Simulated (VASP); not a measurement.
# NiO2 (P-3m1) in VASP: further runs

The runs below take NiO2 through single point, with PBEsol.

All numbers are computed with VASP 6.6.1; they aren't measurements. Logs are shortened: lines on timing, memory, paths and dates and some standing lists are left out, and cuts for length are marked.

### Step 1. The cell of the first run

Symmetry: P-3m1, No. 164, trigonal system. The conventional cell has a = 2.842 Å, b = 2.842 Å, c = 4.772 Å, α = 90.00°, β = 90.00°, γ = 120.00°. Within 2.4 Å of Ni (site symmetry -3m) lie 6 O at 1.79 Å. Within 2.4 Å of O (site symmetry 3m) lie 3 Ni at 1.79 Å and 3 O at 2.18 Å.

### Step 2. Single point, PBEsol

Input file INCAR:

```
  PREC = Accurate
  ENCUT = 700
  EDIFF = 1E-6
  ISMEAR = 0
  SIGMA = 0.05
  LREAL = F
  LASPH = T
  NELM = 120
  ALGO = Normal
  ISIF = 2
  LWAVE = F
  LCHARG = F
  GGA = PS
  NBANDS = 22
  GGA_COMPAT = F
```

Input file KPOINTS:

```
Automatic mesh
0
Gamma
  12 12 6
```

Input file POSCAR:

```
NiO2
1.0
    2.8419904474      0.0000000000      0.0000000000
   -1.4209952237      2.4612359247      0.0000000000
    0.0000000000      0.0000000000      4.7717019612
Ni O
1 2
Direct
    0.0000000000      0.0000000000      0.5000000000
    0.6666666667      0.3333333333      0.6499533987
    0.3333333333      0.6666666667      0.3500466013
```

Potentials or basis: VASP PAW PBE potentials, release 64 (Ni_sv_GW, O).

On the command line:

```
$ cat potpaw_PBE.64/Ni_sv_GW/POTCAR potpaw_PBE.64/O/POTCAR > POTCAR
$ mpirun -np 1 vasp_std > vasp.out
```

OUTCAR:

```text
PREC = Accurate
   ENCUT = 700
   EDIFF = 1E-6
   ISMEAR = 0
   LREAL = F
   LASPH = T
   NELM = 120
   ISIF = 2
   GGA = PS

 ion  position               nearest neighbor table
   1  0.000  0.000  0.500-   2 1.79   3 1.79   3 1.79   2 1.79   2 1.79   3 1.79
   2  0.667  0.333  0.650-   1 1.79   1 1.79   1 1.79
   3  0.333  0.667  0.350-   1 1.79   1 1.79   1 1.79

  LATTYP: Found a hexagonal cell.
 ALAT       =     2.8419904474
 C/A-ratio  =     1.6790000000

  Lattice vectors:

 A1 = (   2.8419904474,   0.0000000000,   0.0000000000)
 A2 = (  -1.4209952237,   2.4612359247,   0.0000000000)
 A3 = (   0.0000000000,   0.0000000000,   4.7717019612)

Analysis of symmetry for initial positions (statically):
=====================================================================
 Subroutine PRICEL returns:
 Original cell was already a primitive cell.

 Routine SETGRP: Setting up the symmetry group for a
 hexagonal supercell.

 Subroutine GETGRP returns: Found 12 space group operations
 (whereof 12 operations were pure point group operations)
 out of a pool of 24 trial point group operations.

The static configuration has the point symmetry D_3d.

Analysis of symmetry for dynamics (positions and initial velocities):
=====================================================================
 Subroutine PRICEL returns:
 Original cell was already a primitive cell.

 Routine SETGRP: Setting up the symmetry group for a
 hexagonal supercell.

 Subroutine GETGRP returns: Found 12 space group operations
 (whereof 12 operations were pure point group operations)
 out of a pool of 24 trial point group operations.

The dynamic configuration has the point symmetry D_3d.

 Subroutine INISYM returns: Found 12 space group operations
 (whereof 12 operations are pure point group operations),
 and found     1 'primitive' translations

----------------------------------------------------------------------------------------

                                     Primitive cell

  volume of cell :      33.3771

  direct lattice vectors                    reciprocal lattice vectors
     2.841990447  0.000000000  0.000000000     0.351866067  0.203149968  0.000000000
    -1.420995224  2.461235925  0.000000000     0.000000000  0.406299937  0.000000000
     0.000000000  0.000000000  4.771701961     0.000000000  0.000000000  0.209568831

  length of vectors
     2.841990447  2.841990447  4.771701961     0.406299937  0.406299937  0.209568831

  position of ions in fractional coordinates (direct lattice)
     0.000000000  0.000000000  0.500000000
     0.666666667  0.333333333  0.649953399
     0.333333333  0.666666667  0.350046601

  ion indices of the primitive-cell ions
   primitive index   ion index
                 1           1
                 2           2
                 3           3

----------------------------------------------------------------------------------------

 KPOINTS: Automatic mesh

Automatic generation of k-mesh.
 Grid dimensions read from file:
 generate k-points for:   12   12    6

 Generating k-lattice:

  Cartesian coordinates                     Fractional coordinates (reciprocal lattice)
     0.029322172  0.016929164  0.000000000     0.083333333  0.000000000  0.000000000
     0.000000000  0.033858328  0.000000000     0.000000000  0.083333333  0.000000000
     0.000000000  0.000000000  0.034928138     0.000000000  0.000000000  0.166666667

  Length of vectors
     0.033858328  0.033858328  0.034928138

  Shift w.r.t. Gamma in fractional coordinates (k-lattice)
     0.000000000  0.000000000  0.000000000

 Subroutine IBZKPT returns following result:
 ===========================================

 Found    100 irreducible k-points:

 Following reciprocal coordinates:
            Coordinates               Weight
  0.000000  0.000000  0.000000      1.000000
  0.083333  0.000000  0.000000      6.000000
  0.166667  0.000000  0.000000      6.000000
  0.250000  0.000000  0.000000      6.000000
  0.333333  0.000000  0.000000      6.000000
  0.416667  0.000000  0.000000      6.000000
[... 16 lines left out ...]
  0.166667  0.000000  0.166667      6.000000
  0.000000  0.166667  0.166667      6.000000
 [... further k-points ...]
   k-points           NKPTS =    100   k-points in BZ     NKDIM =    100   number of bands    NBANDS=     22
   number of dos      NEDOS =    301   number of ions     NIONS =      3
   total plane-waves  NPLWV =  32928
   dimension x,y,z NGX =    28 NGY =   28 NGZ =   42
   dimension x,y,z NGXF=    56 NGYF=   56 NGZF=   84
   ions per type =               1   2
   NGX,Y,Z   is equivalent  to a cutoff of  16.38, 16.38, 14.63 a.u.
   NGXF,Y,Z  is equivalent  to a cutoff of  32.76, 32.76, 29.27 a.u.
 SYSTEM =  unknown system
   PREC   = accura    normal or accurate (medium, high low for compatibility)
   ISTART =      0    job   : 0-new  1-cont  2-samecut
   ICHARG =      2    charge: 1-file 2-atom 10-const
   ISPIN  =      1    spin polarized calculation?
   LNONCOLLINEAR =      F non collinear calculations
   LSORBIT =      F    spin-orbit coupling
   LASPH  =      T    aspherical Exc in radial PAW
   ENCUT  =  700.0 eV  51.45 Ry    7.17 a.u.   6.13  6.13 10.29*2*pi/ulx,y,z
   NELM   =    120;   NELMIN=  2; NELMDL= -5     # of ELM steps
   EDIFF  = 0.1E-05   stopping-criterion for ELM
   LREAL  =      F    real-space projection
   EDIFFG = 0.1E-04   stopping-criterion for IOM
   NSW    =      0    number of steps for IOM
   IBRION =     -1    ionic relax: 0-MD 1-quasi-New 2-CG
   NFREE  =      0    steps in history (QN), initial steepest desc. (CG)
   ISIF   =      2    stress and relaxation
   ISYM   =      2    0-nonsym 1-usesym 2-fastsym
   POTIM  = 0.5000    time-step for ionic-motion
   TEBEG  =    0.0;   TEEND  =   0.0 temperature during run
   PSTRESS=    0.0 pullay stress
   NELECT =      30.0000    total number of electrons
   NUPDOWN=      -1.0000    fix difference up-down
   EMIN   =  10.00;   EMAX   =-10.00  energy-range for DOS
   EFERMI =   0.00;   METHOD = LEGACY
   ISMEAR =     0;   SIGMA  =   0.05  broadening in eV -4-tet -1-fermi 0-gaus
   EFERMI_NEDOS =   21; number of points for ismear=-14 and -15
   IALGO  =     38    algorithm
   IMIX   =      4    mixing-type and parameters
     AMIX     =   0.40;   BMIX     =  1.00
     AMIX_MAG =   1.60;   BMIX_MAG =  1.00
  volume/ion in A,a.u.               =      11.13        75.08
  Fermi-wavevector in a.u.,A,eV,Ry     =   1.579909  2.985596 33.961690  2.496114
  Thomas-Fermi vector in A             =   2.680217
   LORBIT       =      0    0 simple, 1 ext, 2 COOP (PROOUT), +10 PAW based schemes
   GGA     = PS    functional components
   LHFCALC =     F    Hartree Fock is set to
   AEXX    =    0.0000 exact exchange contribution
   IVDW    =     0    specifies the selected vdW correction
   LEPSILON=     F    determine dielectric tensor
   LRPA    =     F    only Hartree local field effects (RPA)
 non-spin polarized calculation
 Gauss-broadening in eV      SIGMA  =   0.05
  energy-cutoff  :      700.00
  volume of cell :       33.38
 maximum number of plane-waves:      1422
 NGX is ok and might be reduce to    28
   NGX = 13   NGY = 13   NGZ = 21

 number of electron      30.0000004 magnetization

 Free energy of the ion-electron system (eV)
  ---------------------------------------------------
  ext. energy  EPLUGINS =         0.00000000
  ---------------------------------------------------
  free energy    TOTEN  =       -19.02598551 eV

  energy without entropy =      -19.02598551  energy(sigma->0) =      -19.02598551

 E-fermi :   2.5912     XC(G=0): -10.4271

 val. band max:        2.1352484160   @ k =   0.0000   0.0000   0.5000
 cond. band min:       2.8880177846   @ k =   0.3333   0.0000   0.3333
 fundamental gap:      0.7527693686
 Fermi energy:         2.5912277989

 k-point     1 :       0.0000    0.0000    0.0000
  band No.  band energies     occupation
      1    -102.3232      2.00000
      2     -63.0802      2.00000
      3     -63.0802      2.00000
      4     -62.3171      2.00000
      5     -19.2470      2.00000
      6     -14.9552      2.00000
[... 14 lines left out ...]
     21      20.6743      0.00000
     22      20.6743      0.00000

 k-point     2 :       0.0833    0.0000    0.0000
  band No.  band energies     occupation
      1    -102.3230      2.00000
      2     -63.0837      2.00000
      3     -63.0811      2.00000
      4     -62.3167      2.00000
      5     -19.1419      2.00000
      6     -15.0187      2.00000
[... 14 lines left out ...]
     21      20.1613      0.00000
     22      20.9828      0.00000

 k-point     3 :       0.1667    0.0000    0.0000
  band No.  band energies     occupation
      1    -102.3223      2.00000
      2     -63.0934      2.00000
      3     -63.0834      2.00000
      4     -62.3156      2.00000
      5     -18.8391      2.00000
      6     -15.1977      2.00000
[... 14 lines left out ...]
     21      19.2105      0.00000
     22      21.5507      0.00000

 k-point     4 :       0.2500    0.0000    0.0000
  band No.  band energies     occupation
      1    -102.3213      2.00000
      2     -63.1064      2.00000
      3     -63.0865      2.00000
      4     -62.3140      2.00000
      5     -18.3763      2.00000
      6     -15.4636      2.00000
[... 14 lines left out ...]
     21      18.4760      0.00000
     22      20.3598      0.00000

 k-point     5 :       0.3333    0.0000    0.0000
  band No.  band energies     occupation
      1    -102.3203      2.00000
      2     -63.1194      2.00000
      3     -63.0897      2.00000
      4     -62.3123      2.00000
      5     -17.8175      2.00000
      6     -15.7880      2.00000
[... 14 lines left out ...]
     21      17.4857      0.00000
     22      20.1547      0.00000

 k-point     6 :       0.4167    0.0000    0.0000
  band No.  band energies     occupation
      1    -102.3194      2.00000
      2     -63.1289      2.00000
      3     -63.0918      2.00000
      4     -62.3110      2.00000
      5     -17.2521      2.00000
      6     -16.1530      2.00000
[... 14 lines left out ...]
     21      16.5295      0.00000
     22      20.7165      0.00000

 k-point     7 :       0.5000    0.0000    0.0000
  band No.  band energies     occupation
      1    -102.3192      2.00000
      2     -63.1325      2.00000
      3     -63.0927      2.00000
      4     -62.3106      2.00000
      5     -16.8900      2.00000
      6     -16.4346      2.00000
[... 324 lines left out ...]
      6     -14.9699      2.00000
[... 14 lines left out ...]
     21      20.6728      0.00000
     22      20.6728      0.00000

 k-point    21 :       0.0833    0.0000    0.1667
  band No.  band energies     occupation
      1    -102.3230      2.00000
      2     -63.0838      2.00000
      3     -63.0811      2.00000
      4     -62.3168      2.00000
      5     -19.1367      2.00000
      6     -15.0324      2.00000
[... 14 lines left out ...]
     21      20.1543      0.00000
     22      20.9541      0.00000

 k-point    22 :       0.0000    0.0833    0.1667
  band No.  band energies     occupation
      1    -102.3231      2.00000
      2     -63.0838      2.00000
      3     -63.0811      2.00000
      4     -62.3168      2.00000
      5     -19.1366      2.00000
      6     -15.0325      2.00000
[... 14 lines left out ...]
     21      20.0829      0.00000
     22      21.0052      0.00000

 k-point    23 :       0.1667    0.0000    0.1667
  band No.  band energies     occupation
      1    -102.3223      2.00000
      2     -63.0934      2.00000
      3     -63.0834      2.00000
      4     -62.3155      2.00000
      5     -18.8341      2.00000
      6     -15.2084      2.00000
[... 14 lines left out ...]
     21      19.2419      0.00000
     22      21.6171      0.00000

 k-point    24 :       0.0000    0.1667    0.1667
  band No.  band energies     occupation
      1    -102.3223      2.00000
      2     -63.0933      2.00000
      3     -63.0834      2.00000
      4     -62.3155      2.00000
      5     -18.8339      2.00000
      6     -15.2091      2.00000
[... 14 lines left out ...]
     21      18.9828      0.00000
     22      21.7463      0.00000

 [... further k-points ...]

------------------------ aborting loop because EDIFF is reached ----------------------------------------

  FORCE on cell =-STRESS in cart. coord.  units (eV):
  Direction    XX          YY          ZZ          XY          YZ          ZX
  --------------------------------------------------------------------------------------
  -------------------------------------------------------------------------------------
  Total        4.9643916      4.9643916      5.3889001      0.0000000      0.0000000      0.0000000
  in kB      238.3018655    238.3018655    258.6792207      0.0000000      0.0000000      0.0000000
  external PRESSURE =     245.0943172 kB  Pullay stress =       0.0000000 kB

 VOLUME and BASIS-vectors are now :
 -----------------------------------------------------------------------------
  energy-cutoff  :      700.00
  volume of cell :       33.38
      direct lattice vectors                 reciprocal lattice vectors
     2.841990447  0.000000000  0.000000000     0.351866067  0.203149968  0.000000000
    -1.420995224  2.461235925  0.000000000     0.000000000  0.406299937  0.000000000
     0.000000000  0.000000000  4.771701961     0.000000000  0.000000000  0.209568831

 POSITION                                       TOTAL-FORCE (eV/Angst)
 -----------------------------------------------------------------------------------
      0.00000      0.00000      2.38585         0.000000      0.000000     -0.000000
      1.42100      0.82041      3.10138         0.000000      0.000000      3.917810
     -0.00000      1.64082      1.67032        -0.000000     -0.000000     -3.917810
 -----------------------------------------------------------------------------------
    total drift:                               -0.000000     -0.000000      0.000000

  FREE ENERGIE OF THE ION-ELECTRON SYSTEM (eV)
  ---------------------------------------------------
  free  energy   TOTEN  =       -19.0259855065 eV

  energy  without entropy=      -19.0259855065  energy(sigma->0) =      -19.02598551
```

Wall time 86 s (1 thread of Intel Xeon Platinum 8559C (Emerald Rapids), shared host); peak memory 0.27 GiB.

Results:

- Free energy: -19.0260 eV
- Pressure: 24.5 GPa
- Largest force: 3.918 eV/Å
- Band gap on the k mesh: 0.75 eV (least direct gap 1.23 eV)

Forces in eV/Å, atoms in the order of the input:
```
Ni   0.000  0.000  0.000
O    0.000  0.000  3.918
O    0.000  0.000 -3.918
```

Stress tensor (GPa, compression positive):
```
23.83  0.00  0.00
 0.00 23.83  0.00
 0.00  0.00 25.87
```

Caveat: the cell stands under pressure; the PAW data sets were made with another functional, which shifts forces and pressure a little; the run has no spin polarisation.

(Part 1 of 2 ends here.)
